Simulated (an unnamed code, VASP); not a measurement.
# Two plane-wave programs on AlP

```
CELL_PARAMETERS angstrom
3.91773 0.00000 0.00000
-1.95887 3.39286 0.00000
0.00000 0.00000 24.60000
ATOMIC_POSITIONS crystal
Al 0.33333 0.66667 0.33330
P 0.66667 0.33333 0.33337
```

Alike in both runs: task single point; functional PBE; k mesh 6 × 6 × 1; occupations gaussian, width 0.001 eV; no spin polarisation.

|  | VASP | unnamed code |
| --- | --- | --- |
| version | VASP 6.6.1 | unnamed code |
| potentials or method | VASP PAW PBE potentials, release 64 (Al, P) | plane waves |
| plane-wave cutoff (eV) | 400 | 420 |
| valence electrons in the cell | 8 | 8 |

```tsv
	VASP	unnamed code	unnamed code less VASP
gap on the k mesh at the Fermi level (eV)	2.37	2.37	-0.006
```

With one functional, cell and mesh, what is left measures potentials, basis and numerics.

Time and hardware:

|  | VASP | unnamed code |
| --- | --- | --- |
| wall time | not given | 1.4 s |
| run on | 1 core | 4 threads |
| processor | Intel Xeon 8259CL | Arm Neoverse V1 |
| launch command | `mpirun -np 1 vasp_std > vasp.out` | `dft run input.yaml --threads 4 --pin off --max-ram 4608MiB --backend cpu --events-out ev --progress --plain --runs-dir out` |

Each time is that of a single run on a host shared with other jobs, which can slow it. A time includes anything else that the run computed. The unnamed code was a development build. These times show the scale of the cost.
